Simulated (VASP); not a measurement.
A run of VASP 6.6.1 is set up as follows.

Contents of INCAR:

```
SYSTEM = TiCo
PREC = Accurate
ENCUT = 400
EDIFF = 1E-6
ISMEAR = -1
SIGMA = 0.1723
LREAL = Auto
LASPH = .TRUE.
NELM = 120
ALGO = Normal
ISIF = 2
LWAVE = .FALSE.
LCHARG = .FALSE.
GGA = PE
NBANDS = 98
ISYM = -1
GGA_COMPAT = .FALSE.
```

KPOINTS

```
explicit points
1
Reciprocal
  0.25000000   0.25000000   0.25000000 1
```

Contents of POSCAR:

```
TiCo
1.0
    6.2119360000     -0.0237870000      0.0571590000
   -0.0237870000      6.3309150000     -0.1234120000
    0.0571590000     -0.1234120000      6.2827850000
Ti Co
8 8
Direct
    0.0382868308      0.3552564720      0.8925128704
    0.3043350125      0.6194720503      0.2839406091
    0.0988797305      0.9785187899      0.0719478853
    0.2550278144      0.1891630472      0.4401259720
    0.5497504590      0.5304569479      0.8456465670
    0.6043874122      0.9356240873      0.1930363779
    0.8654948026      0.8488490637      0.6523250984
    0.6979518380      0.1822359138      0.5825276322
    0.4895286915      0.8543353254      0.5440468297
    0.8415176240      0.6067207374      0.1469487359
    0.9999137627      0.5223469956      0.4855887662
    0.4475301607      0.2495972191      0.0707579386
    0.3037640296      0.0369788163      0.8196942568
    0.8031092448      0.2600631606      0.1392587831
    0.2240058252      0.7069303910      0.8235081647
    0.5495767879      0.4807722797      0.4165450209
```

Potentials or basis: VASP PAW PBE potentials, release 64 (Ti_sv, Co).

The run is started by

```sh
$ cat potpaw_PBE.64/Ti_sv/POTCAR potpaw_PBE.64/Co/POTCAR > POTCAR
$ mpirun -np 1 vasp_std > vasp.out
```

Task: Predict the pressure.

Result: -4.3 GPa.

Task: Predict the largest force.

Result: 3.561 eV/Å.

Forces on the atoms (eV/Å):
```
Ti   1.056  1.220 -1.071
Ti  -2.825  0.698 -1.273
Ti  -1.885 -1.357  2.108
Ti  -0.599  0.590  0.806
Ti  -0.132  0.357  0.052
Ti   0.471 -0.975 -0.821
Ti   1.016 -1.469 -0.067
Ti  -0.021  1.491  0.015
Co  -0.336 -0.133  0.659
Co   0.536  1.780 -0.321
Co  -0.904 -0.802  0.580
Co  -0.887  0.369  0.336
Co   1.106  2.301 -2.042
Co   0.384 -1.025  1.125
Co  -0.385 -2.023 -0.254
Co   3.406 -1.024  0.166
```

Caveat: atoms lie so close that the PAW spheres overlap strongly, which falsifies energies and pressures; the atoms stand as in a frame of molecular dynamics; the run has no spin polarisation. Spin polarisation is off, so any magnetic state and its effect on volume and gap are missing.

Timing: the PBE single point behind this (16 atoms in its input) took 1.7 min (wall time) on one MPI rank of AMD EPYC 7R43 (Zen 3). The host was shared with other jobs.
